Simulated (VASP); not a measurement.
# GaSb in VASP: further runs, part 2 of 2

VASP 6.6.1. The steps go on from the part before.

**3. Single point, PBE+D3(BJ) (layers slid over each other, then relaxed in part)**

Contents of INCAR:

```
SYSTEM = GaSb
ALGO = Normal
DIPOL = 0.5 0.5 0.347
EDIFF = 1E-6
ENCUT = 400
GGA = PE
GGA_COMPAT = .False.
IDIPOL = 3
ISIF = 2
ISMEAR = 0
IVDW = 12
LASPH = .True.
LCHARG = .False.
LDIPOL = .True.
LREAL = .False.
LWAVE = .False.
NBANDS = 26
NELM = 120
NELMDL = -8
PREC = Accurate
SIGMA = 0.05
```

Contents of KPOINTS:

```
k-points
0
Gamma
  6 6 1
  0 0 0
```

Contents of POSCAR:

```
GaSb
1.0
    4.3491655058      0.0000000000      0.0000000000
   -2.1745827529      3.7664878133      0.0000000000
    0.0000000000      0.0000000000     18.9102907523
Ga Sb
2 2
Direct
    0.3333333333      0.6666666667      0.2905923401
    0.8333333333      1.0000000000      0.4610588481
    0.6666666667      0.3333333333      0.2379656695
    0.5000000000      1.3333333333      0.3998168458
```

Potentials or basis: VASP PAW PBE potentials, release 64 (Ga_d, Sb).

Started as:

```console
$ cat potpaw_PBE.64/Ga_d/POTCAR potpaw_PBE.64/Sb/POTCAR > POTCAR
$ mpirun -np 1 vasp_std > vasp.out
```

Wall time 2.8 min (1 thread of Intel Xeon 8481C, shared host); peak memory 0.35 GiB.

It converged, with:

| Quantity | Value |
| --- | --- |
| Free energy | -14.1186 eV |
| Largest force | 0.548 eV/Å |
| Band gap on the k mesh | 0.08 eV (least direct gap 0.27 eV) |
| Dispersion energy per atom | -0.236 eV |

Forces on the atoms (eV/Å):
```
Ga  -0.223  0.035  0.011
Ga   0.286 -0.079  0.013
Sb   0.453 -0.143 -0.026
Sb  -0.515  0.187  0.001
```

Levels at points of the mesh, in eV from the valence-band top:
| k point | band 15 | band 16 | band 17 | band 18 | band 19 | band 20 | band 21 | band 22 |
| --- | --- | --- | --- | --- | --- | --- | --- | --- |
| (0.00, 0.00, 0.00) | -1.28 | -0.62 | -0.54 | -0.03 | 0.59 | 1.16 | 1.92 | 2.82 |
| (0.50, 0.00, 0.00) | -3.00 | -2.39 | -1.30 | -0.75 | 0.08 | 0.45 | 2.16 | 3.42 |
| (0.00, 0.50, 0.00) | -3.04 | -2.11 | -1.70 | -1.01 | 0.64 | 0.87 | 2.16 | 2.71 |
| (0.50, 0.50, 0.00) | -2.68 | -2.26 | -1.92 | -1.02 | 0.70 | 1.25 | 2.04 | 2.55 |

Caveat: the cell differs from its parent crystal (layers slid over each other, then relaxed in part); semilocal functionals underestimate gaps, and a narrow one can read as zero; spin-orbit coupling is left out, which moves the levels of the heavy elements.

**4. Single point, PBE+D3(BJ) (layers slid over each other, then relaxed in part)**

Contents of INCAR:

```
  PREC = Accurate
  ENCUT = 400
  EDIFF = 1E-6
  ISMEAR = 0
  SIGMA = 0.05
  LREAL = False
  LASPH = True
  NELM = 120
  ALGO = Normal
  ISIF = 2
  LWAVE = False
  LCHARG = False
  LDIPOL = True
  IDIPOL = 3
  DIPOL = 0.5 0.5 0.354
  GGA = PE
  IVDW = 12
  NBANDS = 26
  GGA_COMPAT = False
  NELMDL = -8
```

Contents of KPOINTS:

```
Automatic mesh
0
Gamma
  6 6 1
```

Contents of POSCAR:

```
GaSb
1.0
    4.3491655058      0.0000000000      0.0000000000
   -2.1745827529      3.7664878133      0.0000000000
    0.0000000000      0.0000000000     18.9102907523
Ga Sb
2 2
Direct
    0.3333333333      0.6666666667      0.2841980771
    0.6666666667      0.5000000000      0.4680955254
    0.6666666667      0.3333333333      0.2379656695
    0.3333333333      0.8333333333      0.4276068664
```

Potentials or basis: VASP PAW PBE potentials, release 64 (Ga_d, Sb).

Started as:

```console
$ cat potpaw_PBE.64/Ga_d/POTCAR potpaw_PBE.64/Sb/POTCAR > POTCAR
$ mpirun -np 1 vasp_std > vasp.out
```

OUTCAR:

```text
PREC = Accurate
   ENCUT = 400
   EDIFF = 1E-6
   ISMEAR = 0
   LREAL = False
   LASPH = True
   NELM = 120
   ISIF = 2
   GGA = PE
   IVDW = 12
   NELMDL = -8
 IVDW          = 12

 ion  position               nearest neighbor table
   1  0.333  0.667  0.284-   3 2.66   3 2.66   3 2.66   4 2.81
   2  0.667  0.500  0.468-   4 2.63   4 2.63   4 2.63
   3  0.667  0.333  0.238-   1 2.66   1 2.66   1 2.66
   4  0.333  0.833  0.428-   2 2.63   2 2.63   2 2.63   1 2.81

  LATTYP: Found a hexagonal cell.
 ALAT       =     4.3491655058
 C/A-ratio  =     4.3480273922

  Lattice vectors:

[... 777 lines left out ...]
  -------------------------------------------------------------------------------------
  Total      -0.55322     0.07923    -0.09425     0.20920    -0.08181    -0.03864
  in kB      -2.86135     0.40978    -0.48746     1.08199    -0.42315    -0.19985
  external pressure =       -0.98 kB  Pullay stress =        0.00 kB

 VOLUME and BASIS-vectors are now :
 -----------------------------------------------------------------------------
  energy-cutoff  :      400.00
  volume of cell :      309.77
      direct lattice vectors                 reciprocal lattice vectors
     4.349165506  0.000000000  0.000000000     0.229929167  0.132749666  0.000000000
    -2.174582753  3.766487813  0.000000000     0.000000000  0.265499332  0.000000000
     0.000000000  0.000000000 18.910290752     0.000000000  0.000000000  0.052881260

 POSITION                                       TOTAL-FORCE (eV/Angst)
 -----------------------------------------------------------------------------------
     -0.00000      2.51099      5.37427         0.104381     -0.034972      0.012794
      1.81215      1.88324      8.85182        -0.039893      0.124095      0.015732
      2.17458      1.25550      4.50000        -0.075663      0.075495     -0.014603
     -0.36243      3.13874      8.08617         0.011176     -0.164617     -0.013922
 -----------------------------------------------------------------------------------
    total drift:                               -0.001539     -0.000049     -0.002224

  FREE ENERGIE OF THE ION-ELECTRON SYSTEM (eV)
  ---------------------------------------------------
  free  energy   TOTEN  =       -14.2223711563 eV

  energy  without entropy=      -14.2217975165  energy(sigma->0) =      -14.22208434

 vacuum level on the upper side and lower side of the slab         2.733         3.928
```

OSZICAR:

```text
N       E                     dE             d eps       ncg     rms          rms(c)
DAV:   1     0.187432055338E+03    0.18743E+03   -0.13699E+04  1144   0.104E+03
DAV:   2     0.376044740517E+01   -0.18367E+03   -0.17836E+03  1222   0.245E+02
DAV:   3    -0.130489701585E+02   -0.16809E+02   -0.16686E+02  1328   0.840E+01
DAV:   4    -0.136619157843E+02   -0.61295E+00   -0.61178E+00  1352   0.174E+01
[... 16 lines left out ...]
DAV:  21    -0.133289721073E+02   -0.72278E-04   -0.46726E-06  1092   0.684E-03    0.422E-03
DAV:  22    -0.133290065238E+02   -0.34416E-04   -0.28372E-06  1008   0.751E-03    0.228E-03
DAV:  23    -0.133290189973E+02   -0.12474E-04   -0.56598E-07   876   0.306E-03    0.109E-03
DAV:  24    -0.133290300520E+02   -0.11055E-04   -0.84363E-07   852   0.238E-03    0.437E-04
DAV:  25    -0.133290309621E+02   -0.91012E-06   -0.35378E-08   952   0.985E-04
   1 F= -.14222371E+02 E0= -.14222084E+02  d E =-.573640E-03
```

It used 150 s of CPU time on 1 thread of Intel(R) Xeon(R) Processor (Emerald Rapids) (shared host).

Results:

- Free energy: -14.2224 eV
- Largest force: 0.166 eV/Å
- Band gap on the k mesh: zero (bands 18 and 19 overlap by 0.17 eV)
- Dispersion energy per atom: -0.223 eV

Forces on the atoms (eV/Å):
```
Ga   0.104 -0.035  0.013
Ga  -0.040  0.124  0.016
Sb  -0.076  0.075 -0.015
Sb   0.011 -0.165 -0.014
```

Caveat: the cell differs from its parent crystal (layers slid over each other, then relaxed in part); spin-orbit coupling is left out, which moves the levels of the heavy elements.

**5. The runs side by side**

```csv
cell,gap on the mesh (eV),largest force (eV/Å)
"as given, atomic positions A",0.03,0.24
"as given, atomic positions B",0.08,0.55
"as given, atomic positions C",none,0.17
```

Alike in all rows: task single point; level PBE+D3(BJ); potentials or basis VASP PAW PBE potentials, release 64 (Ga_d, Sb); no spin polarisation; k mesh 6 × 6 × 1; cutoff (eV) 400; smearing gaussian 0.05 eV.

Caveats: spin-orbit coupling is left out, which moves the levels of the heavy elements; semilocal functionals underestimate gaps, and a narrow one can read as zero (at least some runs).

Total energies depend on the potentials used, so only differences within one code and one set of settings carry meaning.
